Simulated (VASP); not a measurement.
# Te (P1) in VASP: electric field gradients with LDA

Aim: the electric field gradients of Te with LDA.

All numbers are computed with VASP 6.6.1; they aren't measurements. Logs are shortened: lines on timing, memory, paths and dates and some standing lists are left out, and cuts for length are marked.

### Step 1. The cell of the first run

The typed cell holds 3 atoms: a = 4.459 Å, b = 4.516 Å, c = 5.926 Å, α = 90.62°, β = 91.71°, γ = 121.27°.

### Step 2. Electric field gradients, LDA (equal xy, yz and zx shear strains of -3 %)

Input file INCAR:

```
ALGO = Normal ; EDIFF = 1E-8
ENCUT = 520 ; ISIF = 2
ISMEAR = -1 ; LASPH = T
LCHARG = F ; LEFG = T
LREAL = F ; LWAVE = F
NBANDS = 16 ; NELM = 60
PREC = Accurate ; SIGMA = 0.08
```

Input file KPOINTS:

```
k-points
0
Gamma
  9 9 6
```

Input file POSCAR:

```
Te
1.0
    4.4579994587     -0.0668699919     -0.0668699919
   -2.2869108411      3.8941757772     -0.0244761158
   -0.0888750000     -0.0888750000      5.9250000000
Te
3
Direct
    0.7450000000      0.0000000000      0.3333333333
    0.0000000000      0.7450000000      0.6666666667
    0.2550000000      0.2550000000      0.0000000000
```

Potentials or basis: VASP PAW LDA potentials, release 64 (Te).

Started as:

```
cat potpaw_LDA.64/Te/POTCAR > POTCAR
mpirun -np 1 vasp_std > vasp.out
```

OUTCAR:

```text
EDIFF = 1E-8
   ENCUT = 520
   ISIF = 2
   ISMEAR = -1
   LASPH = T
   LREAL = F
   NELM = 60
   PREC = Accurate

 ion  position               nearest neighbor table
   1  0.745  0.000  0.333-   2 2.79   3 2.83   3 3.46   2 3.50   3 3.52   2 3.57
   2  0.000  0.745  0.667-   3 2.75   1 2.79   1 3.50   3 3.56   3 3.56   1 3.57
   3  0.255  0.255  0.000-   2 2.75   1 2.83   1 3.46   1 3.52   2 3.56   2 3.56

  LATTYP: Found a triclinic cell.
 ALAT       =     4.4590023958
 B/A-ratio  =     2.2082313781
 C/A-ratio  =     1.0128051678
 COS(alpha) =     0.0050507582
 COS(beta)  =     0.5191268022
 COS(gamma) =     0.6855173832

  Lattice vectors:

 A1 = (  -4.4579994587,   0.0668699919,   0.0668699919)
 A2 = (  -6.7179630763,  -3.8493107934,   6.0832160996)
 A3 = (  -2.2869108411,   3.8941757772,  -0.0244761158)

Analysis of symmetry for initial positions (statically):
=====================================================================
 Subroutine PRICEL returns:
 Original cell was already a primitive cell.

 Routine SETGRP: Setting up the symmetry group for a
 triclinic supercell.

 Subroutine GETGRP returns: Found  1 space group operations
 (whereof  1 operations were pure point group operations)
 out of a pool of  2 trial point group operations.

The static configuration has the point symmetry C_1 .

Analysis of symmetry for dynamics (positions and initial velocities):
=====================================================================
 Subroutine PRICEL returns:
 Original cell was already a primitive cell.

 Routine SETGRP: Setting up the symmetry group for a
 triclinic supercell.

 Subroutine GETGRP returns: Found  1 space group operations
 (whereof  1 operations were pure point group operations)
 out of a pool of  2 trial point group operations.

The dynamic configuration has the point symmetry C_1 .

 Subroutine INISYM returns: Found  1 space group operations
 (whereof  1 operations are pure point group operations),
 and found     1 'primitive' translations

----------------------------------------------------------------------------------------

                                     Primitive cell

  volume of cell :     101.9067

  direct lattice vectors                    reciprocal lattice vectors
     4.457999459 -0.066869992 -0.066869992     0.226391507  0.132985557  0.005390656
    -2.286910841  3.894175777 -0.024476116     0.003946234  0.259136036  0.003946234
    -0.088875000 -0.088875000  5.925000000     0.002571373  0.002571373  0.168853513

  length of vectors
     4.459002396  4.516100670  5.926332975     0.262616321  0.259196124  0.168892666

  position of ions in fractional coordinates (direct lattice)
     0.745000000  0.000000000  0.333333333
     1.000000000  0.745000000  0.666666667
     0.255000000  0.255000000  1.000000000

  ion indices of the primitive-cell ions
   primitive index   ion index
                 1           1
                 2           2
                 3           3

----------------------------------------------------------------------------------------

 KPOINTS: k-points

Automatic generation of k-mesh.
 Grid dimensions read from file:
 generate k-points for:    9    9    6

 Generating k-lattice:

  Cartesian coordinates                     Fractional coordinates (reciprocal lattice)
     0.025154612  0.014776173  0.000598962     0.111111111  0.000000000  0.000000000
     0.000438470  0.028792893  0.000438470    -0.000000000  0.111111111  0.000000000
     0.000428562  0.000428562  0.028142252    -0.000000000 -0.000000000  0.166666667

  Length of vectors
     0.029179591  0.028799569  0.028148778

  Shift w.r.t. Gamma in fractional coordinates (k-lattice)
     0.000000000  0.000000000  0.000000000

 Subroutine IBZKPT returns following result:
 ===========================================

 Found    244 irreducible k-points:

 Following reciprocal coordinates:
            Coordinates               Weight
  0.000000  0.000000  0.000000      1.000000
  0.111111 -0.000000  0.000000      2.000000
  0.222222 -0.000000  0.000000      2.000000
  0.333333 -0.000000 -0.000000      2.000000
  0.444444 -0.000000  0.000000      2.000000
  0.000000  0.111111  0.000000      2.000000
[... 16 lines left out ...]
 -0.111111  0.222222 -0.000000      2.000000
 -0.000000  0.333333  0.000000      2.000000
 [... further k-points ...]
   k-points           NKPTS =    244   k-points in BZ     NKDIM =    244   number of bands    NBANDS=     16
   number of dos      NEDOS =    301   number of ions     NIONS =      3
   total plane-waves  NPLWV =  62208
   dimension x,y,z NGX =    36 NGY =   36 NGZ =   48
   dimension x,y,z NGXF=    72 NGYF=   72 NGZF=   96
   ions per type =               3
   NGX,Y,Z   is equivalent  to a cutoff of  13.42, 13.25, 13.46 a.u.
   NGXF,Y,Z  is equivalent  to a cutoff of  26.84, 26.50, 26.93 a.u.
 SYSTEM =  unknown system
   PREC   = accura    normal or accurate (medium, high low for compatibility)
   ISTART =      0    job   : 0-new  1-cont  2-samecut
   ICHARG =      2    charge: 1-file 2-atom 10-const
   ISPIN  =      1    spin polarized calculation?
   LNONCOLLINEAR =      F non collinear calculations
   LSORBIT =      F    spin-orbit coupling
   LASPH  =      T    aspherical Exc in radial PAW
   ENCUT  =  520.0 eV  38.22 Ry    6.18 a.u.   8.29  8.40 11.02*2*pi/ulx,y,z
   NELM   =     60;   NELMIN=  2; NELMDL= -5     # of ELM steps
   EDIFF  = 0.1E-07   stopping-criterion for ELM
   LREAL  =      F    real-space projection
   EDIFFG = 0.1E-06   stopping-criterion for IOM
   NSW    =      0    number of steps for IOM
   IBRION =     -1    ionic relax: 0-MD 1-quasi-New 2-CG
   NFREE  =      0    steps in history (QN), initial steepest desc. (CG)
   ISIF   =      2    stress and relaxation
   ISYM   =      2    0-nonsym 1-usesym 2-fastsym
   POTIM  = 0.5000    time-step for ionic-motion
   TEBEG  =    0.0;   TEEND  =   0.0 temperature during run
   PSTRESS=    0.0 pullay stress
   NELECT =      18.0000    total number of electrons
   NUPDOWN=      -1.0000    fix difference up-down
   EMIN   =  10.00;   EMAX   =-10.00  energy-range for DOS
   EFERMI =   0.00;   METHOD = LEGACY
   ISMEAR =    -1;   SIGMA  =   0.08  broadening in eV -4-tet -1-fermi 0-gaus
   EFERMI_NEDOS =   21; number of points for ismear=-14 and -15
   IALGO  =     38    algorithm
   IMIX   =      4    mixing-type and parameters
     AMIX     =   0.40;   BMIX     =  1.00
     AMIX_MAG =   1.60;   BMIX_MAG =  1.00
  volume/ion in A,a.u.               =      33.97       229.23
  Fermi-wavevector in a.u.,A,eV,Ry     =   0.918540  1.735789 11.479449  0.843716
  Thomas-Fermi vector in A             =   2.043633
   LORBIT       =      0    0 simple, 1 ext, 2 COOP (PROOUT), +10 PAW based schemes
   GGA     = CA    functional components
   LHFCALC =     F    Hartree Fock is set to
   AEXX    =    0.0000 exact exchange contribution
   IVDW    =     0    specifies the selected vdW correction
   LEPSILON=     F    determine dielectric tensor
   LRPA    =     F    only Hartree local field effects (RPA)
 non-spin polarized calculation
  energy-cutoff  :      520.00
  volume of cell :      101.91
 maximum number of plane-waves:      2774
 NGX is ok and might be reduce to    36

 number of electron      17.9999999 magnetization

 Free energy of the ion-electron system (eV)
  ---------------------------------------------------
  ext. energy  EPLUGINS =         0.00000000
  ---------------------------------------------------
  free energy    TOTEN  =       -11.27295276 eV

  energy without entropy =      -11.27037891  energy(sigma->0) =      -11.27166583

 E-fermi :   5.8914     XC(G=0):  -9.2802

 val. band max:        5.8718822091   @ k =   0.3333   0.3333   0.5000
 cond. band min:       6.3043005410   @ k =   0.2222  -0.0000   0.1667
 fundamental gap:      0.4324183320
 Fermi energy:         5.8913781600

 k-point     1 :       0.0000    0.0000    0.0000
  band No.  band energies     occupation
      1      -8.0200      2.00000
      2      -4.6659      2.00000
      3      -4.5739      2.00000
      4       2.5898      2.00000
      5       2.8677      2.00000
      6       2.9396      2.00000
[... 8 lines left out ...]
     15      11.3986      0.00000
     16      12.0128      0.00000

 k-point     2 :       0.1111   -0.0000    0.0000
  band No.  band energies     occupation
      1      -7.9415      2.00000
      2      -4.6948      2.00000
      3      -4.5368      2.00000
      4       2.1036      2.00000
      5       2.5050      2.00000
      6       2.7338      2.00000
[... 8 lines left out ...]
     15      11.6366      0.00000
     16      12.0979      0.00000

 k-point     3 :       0.2222   -0.0000    0.0000
  band No.  band energies     occupation
      1      -7.7193      2.00000
      2      -4.8013      2.00000
      3      -4.4441      2.00000
      4       1.3463      2.00000
      5       1.9919      2.00000
      6       2.4087      2.00000
[... 8 lines left out ...]
     15      11.9220      0.00000
     16      12.6736      0.00000

 k-point     4 :       0.3333   -0.0000   -0.0000
  band No.  band energies     occupation
      1      -7.4059      2.00000
      2      -5.0137      2.00000
      3      -4.3350      2.00000
      4       0.9197      2.00000
      5       1.5641      2.00000
      6       2.1466      2.00000
[... 8 lines left out ...]
     15      12.7367      0.00000
     16      13.5731      0.00000
[... 324 lines left out ...]
 k-point    22 :      -0.2222    0.2222    0.0000
  band No.  band energies     occupation
      1      -7.7340      2.00000
      2      -4.7748      2.00000
      3      -4.5040      2.00000
      4       1.2219      2.00000
      5       1.9529      2.00000
      6       2.5973      2.00000
[... 8 lines left out ...]
     15      12.1150      0.00000
     16      12.4561      0.00000

 k-point    23 :      -0.1111    0.2222   -0.0000
  band No.  band energies     occupation
      1      -7.7978      2.00000
      2      -4.6982      2.00000
      3      -4.5643      2.00000
      4       1.4297      2.00000
      5       1.8339      2.00000
      6       2.9217      2.00000
[... 8 lines left out ...]
     15      11.8909      0.00000
     16      12.3662      0.00000

 k-point    24 :      -0.0000    0.3333    0.0000
  band No.  band energies     occupation
      1      -7.4049      2.00000
      2      -4.8802      2.00000
      3      -4.5401      2.00000
      4       0.7995      2.00000
      5       1.4844      2.00000
      6       2.2695      2.00000
[... 8 lines left out ...]
     15      12.7732      0.00000
     16      13.3160      0.00000

 [... further k-points ...]

------------------------ aborting loop because EDIFF is reached ----------------------------------------

  FORCE on cell =-STRESS in cart. coord.  units (eV):
  Direction    XX          YY          ZZ          XY          YZ          ZX
  --------------------------------------------------------------------------------------
  -------------------------------------------------------------------------------------
  Total       -0.6605205      0.2692143      0.2649684     -0.0777619      0.9966788      0.4692206
  in kB      -10.3847029      4.2325865      4.1658327     -1.2225722     15.6697824      7.3770853
  external PRESSURE =      -0.6620945 kB  Pullay stress =       0.0000000 kB

 VOLUME and BASIS-vectors are now :
 -----------------------------------------------------------------------------
  energy-cutoff  :      520.00
  volume of cell :      101.91
      direct lattice vectors                 reciprocal lattice vectors
     4.457999459 -0.066869992 -0.066869992     0.226391507  0.132985557  0.005390656
    -2.286910841  3.894175777 -0.024476116     0.003946234  0.259136036  0.003946234
    -0.088875000 -0.088875000  5.925000000     0.002571373  0.002571373  0.168853513

 POSITION                                       TOTAL-FORCE (eV/Angst)
 -----------------------------------------------------------------------------------
      3.29158     -0.07944      1.92518        -0.391770      0.045811     -0.128291
     -1.76300      2.84191      3.93177         0.233197     -0.598721     -0.175116
      0.55363      0.97596     -0.02329         0.158573      0.552910      0.303407
 -----------------------------------------------------------------------------------
    total drift:                                0.000019     -0.000021     -0.000005

  FREE ENERGIE OF THE ION-ELECTRON SYSTEM (eV)
  ---------------------------------------------------
  free  energy   TOTEN  =       -11.2729527616 eV

  energy  without entropy=      -11.2703789070  energy(sigma->0) =      -11.27166583

 Electric field gradients (V/A^2)
---------------------------------------------------------------------
 ion       V_xx      V_yy      V_zz      V_xy      V_xz      V_yz
---------------------------------------------------------------------
   1     186.183  -410.105   223.922   -19.799   -11.416  -367.641
   2    -247.269    11.948   235.322  -256.343   273.025   141.332
   3    -257.335    34.816   222.519   245.238  -318.640   156.883
---------------------------------------------------------------------

 Electric field gradients after diagonalization (V/A^2)
 (convention: |V_zz| > |V_xx| > |V_yy|)
----------------------------------------------------------------------
 ion       V_xx      V_yy      V_zz     asymmetry (V_yy - V_xx)/ V_zz
----------------------------------------------------------------------
   1     392.376   186.838  -579.214       0.355
   2     360.773   167.380  -528.153       0.366
   3     385.348   172.551  -557.899       0.381
----------------------------------------------------------------------

           NMR quadrupolar parameters

 Cq : quadrupolar parameter    Cq=e*Q*V_zz/h
 eta: asymmetry parameters     (V_yy - V_xx)/ V_zz
 Q  : nuclear electric quadrupole moment in mb (millibarn)
----------------------------------------------------------------------
 ion       Cq(MHz)       eta       Q (mb)
----------------------------------------------------------------------
   1      -1.401       0.355       1.000
   2      -1.277       0.366       1.000
   3      -1.349       0.381       1.000
----------------------------------------------------------------------
```

Run time: 5.3 min. Hardware: 1 thread of Intel Xeon Platinum 8488C (Sapphire Rapids), shared host; peak memory 0.42 GiB.

Results:

```
Free energy                             : -11.2730 eV
Pressure                                : -0.1 GPa
Largest force                           : 0.666 eV/Å
Band gap on the k mesh                  : 0.11 eV
Largest electric field gradient by atom : Te -579.2, -528.2, -557.9 V/Å²
```

Forces in eV/Å, atoms in the order of the input:
```
Te  -0.392  0.046 -0.128
Te   0.233 -0.599 -0.175
Te   0.159  0.553  0.303
```

Electric field gradients, principal values (V/Å²):
| atom | least | middle | greatest (by size) |
| --- | --- | --- | --- |
| 1 Te | 186.838 | 392.376 | -579.214 |
| 2 Te | 167.380 | 360.773 | -528.153 |
| 3 Te | 172.551 | 385.348 | -557.899 |

Caveat: the cell differs from its parent crystal (equal xy, yz and zx shear strains of -3 %); without QUAD_EFG the Cq values of the log hold for a quadrupole moment of 1 mb, not for the nuclei; spin-orbit coupling is left out, which moves the levels of the heavy elements.

The gap in the log of VASP goes by the Fermi energy; the results here count the filled bands.